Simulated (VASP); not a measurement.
MgCd2O3:

```xyz
6
Lattice="3.9091 0.0000 0.0000 0.0000 3.9091 0.0000 0.0000 0.0000 7.4138" Properties=species:S:1:pos:R:3 pbc="T T T"
Mg    0.0000    0.0000    3.7069
Cd    1.9545    1.9545    0.0000
Cd    1.9545    1.9545    3.7069
O     0.0000    0.0000    1.9803
O     0.0000    0.0000    5.4336
O     0.0000    0.0000    0.0000
```

The cell was generated, and may not be a known phase.

| Quantity | Value |
| --- | --- |
| Program | VASP 6.6.1 |
| Task | relaxation of cell and atoms |
| Functional | PBE |
| Potentials or basis | VASP PAW PBE potentials, release 64 (Mg, Cd, O) |
| Cutoff | 600 eV |
| k mesh | 3 × 3 × 2 |
| Occupations | gaussian, width 0.15 eV |
| Spin | no spin polarisation |

At the start: pressure -1.4 GPa; volume 18.88 Å³/atom.

Where does the relaxation end?

Over 6 steps the energy falls by 90.3 meV/atom and the volume is 16.80 Å³/atom (-11.0 %); space group P4/mmm (No. 123, to 0.1 Å) before and after.

The path:
```tsv
step	energy change (eV)	largest force (eV/Å)	pressure (GPa)	volume (Å³)
1	0.0000	2.8903	-1.40	113.29
2	-0.3255	0.9450	-5.30	110.45
3	-0.3755	0.1409	-4.71	111.33
4	-0.5272	0.3813	-1.11	102.71
5	-0.5306	0.4344	-0.40	101.43
6	-0.5415	0.0375	0.04	100.83
```

Final structure:
```yaml
crystal:
  lattice:
    - [3.68891, 0.00000, 0.00000]
    - [0.00000, 3.68891, 0.00000]
    - [0.00000, 0.00000, 7.40951]
  atoms:
    - { symbol: Mg, position: [0.00000, 0.00000, 0.50000] }
    - { symbol: Cd, position: [0.50000, 0.50000, 0.00000] }
    - { symbol: Cd, position: [0.50000, 0.50000, 0.50000] }
    - { symbol: O, position: [0.00000, 0.00000, 0.25283] }
    - { symbol: O, position: [0.00000, 0.00000, 0.74717] }
    - { symbol: O, position: [0.00000, 0.00000, 0.00000] }
```

Caveat: the k points lie up to 0.57 Å⁻¹ apart in the final cell, too coarse for converged energies and pressures of a metal; the relaxation stopped at a loose force limit of 0.08 eV/Å, so its end isn't a converged minimum.

Cost: the PBE cell relaxation behind this (6 atoms in its input) took 2.3 min of wall time on one MPI rank of Intel Xeon 8481C. Launch command: `mpirun -np 1 vasp_std > vasp.out`. The host was shared with other jobs.
